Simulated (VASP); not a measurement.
The system is CSO.

```xyz
3
Lattice="3.2940 1.9018 2.0235 -3.2940 1.9018 2.0235 0.0000 -3.8036 2.0235" Properties=species:S:1:pos:R:3 pbc="T T T"
C     0.0000    0.0000    4.8425
S     0.0000    0.0000    3.2842
O     0.0000    0.0000    6.0189
```

```yaml
Program: VASP 6.6.1
Task: relaxation of cell and atoms
Functional: PBEsol
Potentials_or_basis: VASP PAW PBE potentials, release 64 (C, S, O)
Cutoff: 600 eV
k_mesh: 5 × 5 × 5
Occupations: gaussian, width 0.01 eV
Spin: no spin polarisation
```

At the start: pressure -0.5 GPa; volume 25.35 Å³/atom.

Question: Where does the relaxation end?

Answer: Over 23 steps the energy falls by 2.4 meV/atom and the volume is 22.48 Å³/atom (-11.3 %); space group R3m (No. 160, to 0.1 Å) before and after.

The path:
```
step  energy change (eV)  largest force (eV/Å)  pressure (GPa)  volume (Å³)
   1              0.0000                0.2204           -0.52        76.06
   2              0.0342                2.6325            2.75        75.16
   3             -0.0005                0.0714           -0.19        75.96
   4             -0.0005                0.0779           -0.18        75.96
   5              0.0000                0.3830            0.02        75.63
   6             -0.0006                0.0773           -0.12        75.86
   7             -0.0010                0.0805           -0.10        75.59
   8             -0.0019                0.0897           -0.05        74.79
   9             -0.0037                0.1439            0.07        73.22
  10             -0.0058                0.3201            0.38        70.13
  11             -0.0012                0.7526            1.37        64.22
  12             -0.0056                0.4587            0.65        68.89
  13             -0.0056                0.4516            0.63        68.85
  14             -0.0058                0.4281            0.61        68.75
  15             -0.0061                0.3814            0.56        68.54
  16             -0.0066                0.2900            0.47        68.13
  17             -0.0071                0.1255            0.28        67.30
  18             -0.0071                0.1029            0.20        66.96
  19             -0.0071                0.0892            0.18        67.01
  20             -0.0072                0.0492            0.13        67.16
  21             -0.0073                0.0711            0.02        67.46
  22             -0.0073                0.0596            0.03        67.41
  23             -0.0073                0.0283            0.00        67.44
```

Final structure:
```cif
data_structure
_symmetry_space_group_name_H-M 'P 1'
_symmetry_Int_Tables_number 1
_cell_length_a 4.1364
_cell_length_b 4.1364
_cell_length_c 4.1364
_cell_angle_alpha 99.563
_cell_angle_beta 99.563
_cell_angle_gamma 99.563
_cell_volume 67.44
loop_
_atom_site_label
_atom_site_type_symbol
_atom_site_fract_x
_atom_site_fract_y
_atom_site_fract_z
_atom_site_occupancy
C1 C 0.79847 0.79847 0.79847 1
S1 S 0.53269 0.53269 0.53269 1
O1 O 0.99903 0.99903 0.99903 1
```

Caveat: this functional lacks dispersion, which holds the molecules together, so the pressure and a relaxed volume are unreliable; the PAW data sets were made with another functional, which shifts forces and pressure a little.

Cost: the PBEsol cell relaxation behind this (3 atoms in its input) took 3.7 min of wall time on one MPI rank of Intel Xeon 8481C. The command was `mpirun -np 1 vasp_std > vasp.out`. The host was shared with other jobs.
